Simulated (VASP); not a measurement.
# ThTe2 (P4_2/mnm) in VASP: a series of runs, part 2 of 2

VASP 6.6.1.

**4. Relaxation of shape and atoms at fixed volume, PBEsol**

This run uses another cell than the first one, of 40.84 Å³/atom.

INCAR

```
SYSTEM = ThTe2
PREC = Accurate
ENCUT = 600
EDIFF = 1E-7
ISMEAR = 0
SIGMA = 0.05
LREAL = .False.
LASPH = .True.
NELM = 100
ALGO = Normal
ISIF = 4
LWAVE = .False.
LCHARG = .False.
GGA = PS
IBRION = 2
NSW = 60
EDIFFG = -0.01
```

KPOINTS

```
regular mesh
0
Gamma
  4 4 6
  0 0 0
```

POSCAR

```
ThTe2
1.0
    7.2818267079      0.0000000000      0.0000000000
    0.0000000000      7.2818267079      0.0000000000
    0.0000000000      0.0000000000      4.6208873347
Th Te
2 4
Direct
    0.0000000000      0.0000000000      0.0000000000
    0.5000000000      0.5000000000      0.5000000000
    0.3015559314      0.3015559314      0.0000000000
    0.8015559314      0.1984440686      0.5000000000
    0.1984440686      0.8015559314      0.5000000000
    0.6984440686      0.6984440686      0.0000000000
```

Potentials or basis: VASP PAW PBE potentials, release 64 (Th, Te).

Launch:

```
$ cat potpaw_PBE.64/Th/POTCAR potpaw_PBE.64/Te/POTCAR > POTCAR
$ mpirun -np 1 vasp_std > vasp.out
```

OUTCAR:

```text
SYSTEM = ThTe2
   PREC = Accurate
   ENCUT = 600
   EDIFF = 1E-7
   ISMEAR = 0
   LREAL = .False.
   LASPH = .True.
   NELM = 100
   ISIF = 4
   GGA = PS
   IBRION = 2
   NSW = 60
   EDIFFG = -0.01

 ion  position               nearest neighbor table
   1  0.000  0.000  0.000-   4 3.08   5 3.08   4 3.08   5 3.08   3 3.11   6 3.11
   2  0.500  0.500  0.500-   3 3.08   6 3.08   3 3.08   6 3.08   5 3.11   4 3.11
   3  0.302  0.302  0.000-   2 3.08   2 3.08   1 3.11
   4  0.802  0.198  0.500-   1 3.08   1 3.08   2 3.11
   5  0.198  0.802  0.500-   1 3.08   1 3.08   2 3.11
   6  0.698  0.698  0.000-   2 3.08   2 3.08   1 3.11

  LATTYP: Found a simple tetragonal cell.
 ALAT       =     7.2818267079
 C/A-ratio  =     0.6345780420

  Lattice vectors:

 A1 = (   7.2818267079,   0.0000000000,   0.0000000000)
 A2 = (   0.0000000000,   7.2818267079,   0.0000000000)
 A3 = (   0.0000000000,   0.0000000000,   4.6208873347)

Analysis of symmetry for initial positions (statically):
=====================================================================
 Subroutine PRICEL returns:
 Original cell was already a primitive cell.

 Routine SETGRP: Setting up the symmetry group for a
 simple tetragonal supercell.

 Subroutine GETGRP returns: Found 16 space group operations
[... 167 lines left out ...]

 number of electron      48.0000006 magnetization

 Free energy of the ion-electron system (eV)
  ---------------------------------------------------
  ext. energy  EPLUGINS =         0.00000000
  ---------------------------------------------------
  free energy    TOTEN  =       -36.07327948 eV

  energy without entropy =      -36.07327948  energy(sigma->0) =      -36.07327948

------------------------ aborting loop because EDIFF is reached ----------------------------------------

  FORCE on cell =-STRESS in cart. coord.  units (eV):
  Direction    XX          YY          ZZ          XY          YZ          ZX
  --------------------------------------------------------------------------------------
  -------------------------------------------------------------------------------------
  Total       -0.1342097     -0.1342097     -0.3419434      0.0000000      0.0000000      0.0000000
  in kB       -0.8775836     -0.8775836     -2.2359326      0.0000000      0.0000000      0.0000000
  external PRESSURE =      -1.3303666 kB  Pullay stress =       0.0000000 kB
[... 187 lines left out ...]
--------------------------------------- Ionic step        6  -------------------------------------------

 number of electron      48.0000006 magnetization

 Free energy of the ion-electron system (eV)
  ---------------------------------------------------
  ext. energy  EPLUGINS =         0.00000000
  ---------------------------------------------------
  free energy    TOTEN  =       -36.07368997 eV

  energy without entropy =      -36.07368997  energy(sigma->0) =      -36.07368997

 E-fermi :   4.3915     XC(G=0):  -8.6826

 val. band max:        4.1477121199   @ k =   0.0000   0.0000   0.0000
 cond. band min:       4.6235812639   @ k =   0.0000   0.0000   0.0000
 fundamental gap:      0.4758691441
 Fermi energy:         4.3915117827

 k-point     1 :       0.0000    0.0000    0.0000
  band No.  band energies     occupation
      1     -35.9054      2.00000
      2     -35.9045      2.00000
      3     -13.9770      2.00000
      4     -13.9770      2.00000
      5     -13.8660      2.00000
      6     -13.8660      2.00000
[... 766 lines left out ...]
  FREE ENERGIE OF THE ION-ELECTRON SYSTEM (eV)
  ---------------------------------------------------
  free  energy   TOTEN  =       -36.0736899720 eV

  energy  without entropy=      -36.0736899720  energy(sigma->0) =      -36.07368997

 reached required accuracy - stopping structural energy minimisation
```

CONTCAR:

```text
ThTe2
   1.00000000000000
     7.2941581309203674    0.0000000000000000    0.0000000000000000
     0.0000000000000000    7.2941581309203674    0.0000000000000000
     0.0000000000000000    0.0000000000000000    4.6052764996278812
  Th              Te
     2     4
Direct
     0.0000000000000000    0.0000000000000000    0.0000000000000000
     0.5000000000000000    0.5000000000000000    0.5000000000000000
     0.3012284434106234    0.3012284434106234    0.0000000000000000
     0.8012284434106235    0.1987715565893766    0.5000000000000000
     0.1987715565893766    0.8012284434106235    0.5000000000000000
     0.6987715565893765    0.6987715565893765    1.0000000000000000

  0.00000000E+00  0.00000000E+00  0.00000000E+00
  0.00000000E+00  0.00000000E+00  0.00000000E+00
  0.00000000E+00  0.00000000E+00  0.00000000E+00
  0.00000000E+00  0.00000000E+00  0.00000000E+00
  0.00000000E+00  0.00000000E+00  0.00000000E+00
  0.00000000E+00  0.00000000E+00  0.00000000E+00
```

Wall time 6.8 min (1 thread of Intel Xeon 6975P-C (Granite Rapids), shared host); peak memory 0.51 GiB.

What came out:

```
Free energy                  : -36.0737 eV
Energy gained by relaxing    : 0.1 meV/atom
Ionic steps                  : 6
Pressure after relaxing      : -0.1 GPa
Largest force after relaxing : 0.005 eV/Å
Band gap on the k mesh       : 0.48 eV
```

Forces on the atoms (eV/Å):
```
Th   0.000  0.000  0.000
Th   0.000  0.000  0.000
Te  -0.003 -0.003  0.000
Te  -0.003  0.003  0.000
Te   0.003 -0.003  0.000
Te   0.003  0.003  0.000
```

The path:
```tsv
step	energy change (eV)	largest force (eV/Å)	pressure (GPa)	volume (Å³)
1	0.0000	0.0028	-0.13	245.02
2	-0.0002	0.0109	-0.12	245.02
3	-0.0003	0.0184	-0.11	245.02
4	-0.0003	0.0204	-0.11	245.02
5	-0.0003	0.0141	-0.11	245.02
6	-0.0004	0.0049	-0.12	245.02
```

Final structure:
```
Th Te
1.0
     7.29416    0.00000    0.00000
     0.00000    7.29416    0.00000
     0.00000    0.00000    4.60528
Th Te
2 4
Direct
  0.00000 0.00000 0.00000
  0.50000 0.50000 0.50000
  0.30123 0.30123 0.00000
  0.80123 0.19877 0.50000
  0.19877 0.80123 0.50000
  0.69877 0.69877 0.00000
```

Levels at points of the mesh, in eV from the valence-band top:
| k point | band 21 | band 22 | band 23 | band 24 | band 25 | band 26 | band 27 | band 28 |
| --- | --- | --- | --- | --- | --- | --- | --- | --- |
| (0.00, 0.00, 0.00) | -1.00 | -0.95 | -0.95 | 0.00 | 0.48 | 0.86 | 1.45 | 1.55 |
| (0.50, 0.00, 0.00) | -1.40 | -1.40 | -0.85 | -0.85 | 1.04 | 1.04 | 1.72 | 1.73 |
| (0.50, 0.50, 0.00) | -1.25 | -1.25 | -1.23 | -1.23 | 0.70 | 0.70 | 1.58 | 1.58 |
| (0.00, 0.00, 0.50) | -1.90 | -1.90 | -1.07 | -1.07 | 1.48 | 1.48 | 1.52 | 1.52 |
| (0.50, 0.00, 0.50) | -1.75 | -1.75 | -1.19 | -1.19 | 0.82 | 0.82 | 1.57 | 1.57 |
| (0.50, 0.50, 0.50) | -1.27 | -1.27 | -0.70 | -0.70 | 1.25 | 1.25 | 1.48 | 1.48 |

Caveat: the PAW data sets were made with another functional, which shifts forces and pressure a little; spin-orbit coupling is left out, which moves the levels of the heavy elements.

**5. Overview**

| task | cell | k mesh | cutoff (eV) | gap on the mesh (eV) | pressure (GPa) |
| --- | --- | --- | --- | --- | --- |
| single point | a = 7.715, b = 7.715, c = 4.969 Å, 6 atoms, atomic positions A | 4 × 4 × 4 | 520 | 0.67 | -6.5 |
| single point | a = 7.282, b = 7.282, c = 4.621 Å, 6 atoms, atomic positions B | 4 × 4 × 6 | 520 | 0.48 | -0.1 |
| relaxation of shape and atoms at fixed volume | relaxed from a = 7.282, b = 7.282, c = 4.621 Å, 6 atoms, atomic positions B | 4 × 4 × 6 | 600 | 0.48 | -0.1 |

Alike in all rows: level PBEsol; potentials or basis VASP PAW PBE potentials, release 64 (Th, Te); no spin polarisation; smearing gaussian 0.05 eV.

Caveats: the PAW data sets were made with another functional, which shifts forces and pressure a little; spin-orbit coupling is left out, which moves the levels of the heavy elements; the cell stands under tension (at least some runs).

Absolute energies hang on the potentials; compare differences alone.
